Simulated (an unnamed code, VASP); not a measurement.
**GaP: VASP beside the unnamed code**

INCAR

```
PREC     = Accurate       # precision mode
ENCUT    = 570            # plane-wave cutoff, eV
EDIFF    = 1E-7           # SCF threshold, eV
ISMEAR   = 0              # smearing method
SIGMA    = 0.02           # smearing width, eV
LREAL    = F              # projectors in reciprocal space
LASPH    = T              # aspherical terms in the spheres
NELM     = 300            # most SCF steps
ALGO     = All            # electronic algorithm
ISIF     = 3              # what is computed and relaxed
LWAVE    = F              # write WAVECAR
LCHARG   = F              # write CHGCAR
GGA      = PE             # functional
IBRION   = 2              # ionic algorithm
NSW      = 80             # ionic steps
EDIFFG   = -0.01          # ionic threshold
GGA_COMPAT= F            
NELMIN   = 4            
ISEARCH  = 1
```

Contents of KPOINTS:

```
regular mesh
0
Gamma
  1 1 1
```

File POSCAR:

```
GaP
1.0
    1.9430151755      1.1218003346      6.4308101003
   -1.9430151755      1.1218003346      6.4308101003
    0.0000000000     -2.2436006692      6.4308101003
Ga P
2 2
Direct
    0.4353720000      0.4353720000      0.4353720000
    0.5646280000      0.5646280000      0.5646280000
    0.0573890000      0.0573890000      0.0573890000
    0.9426110000      0.9426110000      0.9426110000
```

Input for the unnamed code:

```yaml
crystal:
  lattice:
    - [1.9430151755, 1.1218003346, 6.4308101003]
    - [-1.9430151755, 1.1218003346, 6.4308101003]
    - [0.0, -2.2436006692, 6.4308101003]
  atoms:
    - { symbol: Ga, position: [0.435372, 0.435372, 0.435372] }
    - { symbol: Ga, position: [0.564628, 0.564628, 0.564628] }
    - { symbol: P, position: [0.057389, 0.057389, 0.057389] }
    - { symbol: P, position: [0.942611, 0.942611, 0.942611] }
basis:
  ecutwfc: 420
kpoints:
  mp_grid: { grid: [1, 1, 1] }
hamiltonian:
  xc: pbe
scf:
  occupations: { method: gaussian, width: 0.02 }
output:
  forces: true
  stress: true
  eigenvalues: true
relax:
  adjacent_minimum: "off"
  f_tol: 0.01
  max_steps: 60
  cell: { stress_tol: 0.05 }
```

Alike in both runs: task relaxation of cell and atoms; functional PBE; k mesh 1 × 1 × 1; occupations gaussian, width 0.02 eV; no spin polarisation.

|  | VASP | unnamed code |
| --- | --- | --- |
| version | VASP 6.6.1 | unnamed code |
| potentials or method | VASP PAW PBE potentials, release 64 (Ga_d, P) | scalar-relativistic, plane waves, PAW |
| plane-wave cutoff (eV) | 570 | 420 |
| valence electrons in the cell | 36 | 36 |

```tsv
	VASP	unnamed code	unnamed code less VASP
relaxed volume (Å³/atom)	28.37	44.34	+15.973
relaxed length of the cell vector where the two differ most in proportion (Å)	5.578	7.442	+1.8635
```

The k mesh is coarse, so the values compare programs but aren't converged. Noted on VASP's run: the volume moved by over 15 %.

How long it took:

|  | VASP | unnamed code |
| --- | --- | --- |
| wall time | not given | 30 s |
| run on | 4 cores (one MPI rank each) | 1 thread |
| processor | Intel Xeon Platinum 8259CL (Skylake/Cascade Lake) | Arm Neoverse V1 |
| launch command | `mpirun -np 4 vasp_gam > vasp.out` | `dft run input.yaml --threads 1 --pin off --max-ram 2560MiB --backend cpu --events-out ev --progress --plain --runs-dir out` |

Each run was timed once on a host shared with other jobs, which can slow it. The unnamed code's time covers its whole relaxation, of 29 steps. The unnamed code was a development build.
